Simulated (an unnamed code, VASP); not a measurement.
**Au: VASP beside the unnamed code**

File INCAR:

```
SYSTEM = Au
ALGO     = Normal         ! electronic algorithm
EDIFF    = 1E-6           ! SCF threshold, eV
ENCUT    = 500            ! plane-wave cutoff, eV
GGA      = CA             ! functional
GGA_COMPAT= .FALSE.      
ISIF     = 2              ! what is computed and relaxed
ISMEAR   = -1             ! smearing method
LASPH    = .TRUE.         ! aspherical terms in the spheres
LCHARG   = .FALSE.        ! write CHGCAR
LREAL    = .FALSE.        ! projectors in reciprocal space
LWAVE    = .FALSE.        ! write WAVECAR
NBANDS   = 12             ! bands
NELM     = 120            ! most SCF steps
PREC     = Accurate       ! precision mode
SIGMA    = 0.05           ! smearing width, eV
```

File KPOINTS:

```
k-points
0
G
  14 14 14
  0 0 0
```

Contents of POSCAR:

```
Au
1.0
    2.6673978136      0.0000000000      0.0000000000
    0.0000000000      2.6673978136      0.0000000000
    0.0000000000      0.0000000000      2.6673978136
Au
1
Direct
    0.0000000000      0.0000000000      0.0000000000
```

Input for the unnamed code:

```yaml
crystal:
  lattice:
    - [2.6673978136, 0.0, 0.0]
    - [0.0, 2.6673978136, 0.0]
    - [0.0, 0.0, 2.6673978136]
  atoms:
    - { symbol: Au, position: [0.0, 0.0, 0.0] }
kpoints:
  mp_grid: { grid: [14, 14, 14] }
scf:
  occupations: { method: fermi_dirac, width: 0.05 }
hamiltonian:
  xc: lda
  pseudopotentials: { kind: all_electron, datasets: crystal }
output:
  forces: true
  stress: true
  eigenvalues: true
```

Change from the starting cell: volume scaled by 1, crystal datasets.

Alike in both runs: task single point; functional LDA; k mesh 14 × 14 × 14; occupations fermi-dirac, width 0.05 eV; no spin polarisation.

|  | VASP | unnamed code |
| --- | --- | --- |
| version | VASP 6.6.1 | unnamed code |
| potentials or method | VASP PAW LDA potentials, release 64 (Au), cutoff 500 eV | all-electron PAW with datasets made for the crystal, scalar-relativistic |

The unnamed code gave:

```
pressure (GPa) : 0.0
```

Question: What did VASP give for the same quantities?

Answer: Pressure (GPa): 0.5.

LDA's correlation is that of Perdew and Zunger in VASP and of Perdew and Wang (1992) in the unnamed code. The unnamed code ran all-electron here, and VASP with PAW potentials.

Spin-orbit coupling is off throughout.

How long it took:

|  | VASP | unnamed code |
| --- | --- | --- |
| wall time | not given | 7 s |
| run on | 1 core | 1 thread |
| processor | Intel Xeon Platinum 8259CL (Skylake/Cascade Lake) | Arm Neoverse V1 |
| launch command | `mpirun -np 1 vasp_std > vasp.out` | `dft run input.yaml --threads 1 --pin off --max-ram 2048MiB --backend cpu --events-out ev --progress --plain --runs-dir out` |

Each time is that of a single run on a shared host, so it is rough. A time includes anything else that the run computed. The unnamed code was a development build.
